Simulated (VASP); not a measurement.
A run of VASP 6.6.1 is set up as follows.

The input INCAR:

```
SYSTEM = Cd4InO
  ALGO = Normal
  EDIFF = 1E-6
  ENCUT = 520
  GGA = PE
  ISIF = 2
  ISMEAR = 0
  ISPIN = 2
  LASPH = .True.
  LCHARG = .True.
  LELF = .True.
  LORBIT = 11
  LREAL = .False.
  LVHAR = .True.
  LWAVE = .False.
  MAGMOM = 0 0 0 0 0 1
  NBANDS = 46
  NELM = 150
  PREC = Accurate
  SIGMA = 0.1
```

The input KPOINTS:

```
k-points
0
Gamma
  6 6 4
  0 0 0
```

The input POSCAR:

```
Cd4InO
1.0
    5.0395820316      0.0000000000      0.0000000000
   -2.5197910158      4.3644060638      0.0000000000
    0.0000000000      0.0000000000      5.9945102174
Cd In O
4 1 1
Direct
    0.3333333333      0.6666666667      0.7636746704
    0.3333333333      0.6666666667      0.2363253296
    0.6666666667      0.3333333333      0.7636746704
    0.6666666667      0.3333333333      0.2363253296
    0.0000000000      0.0000000000      0.5000000000
    0.0000000000      0.0000000000      0.0000000000
```

Potentials or basis: VASP PAW PBE potentials, release 64 (Cd, In_d, O).

Command:

```bash
$ cat potpaw_PBE.64/Cd/POTCAR potpaw_PBE.64/In_d/POTCAR potpaw_PBE.64/O/POTCAR > POTCAR
$ mpirun -np 1 vasp_std > vasp.out
```

Estimate the largest force.

0.028 eV/Å.

What does it give for the net moment?

0.00 μB per cell.

Stress tensor (GPa, compression positive):
```
0.19 0.00 0.00
0.00 0.19 0.00
0.00 0.00 0.11
```

Timing: the PBE single point behind this (6 atoms in its input) took 11 min of wall time on one MPI rank of Intel Xeon 8259CL. The host was shared with other jobs, which can slow a run.
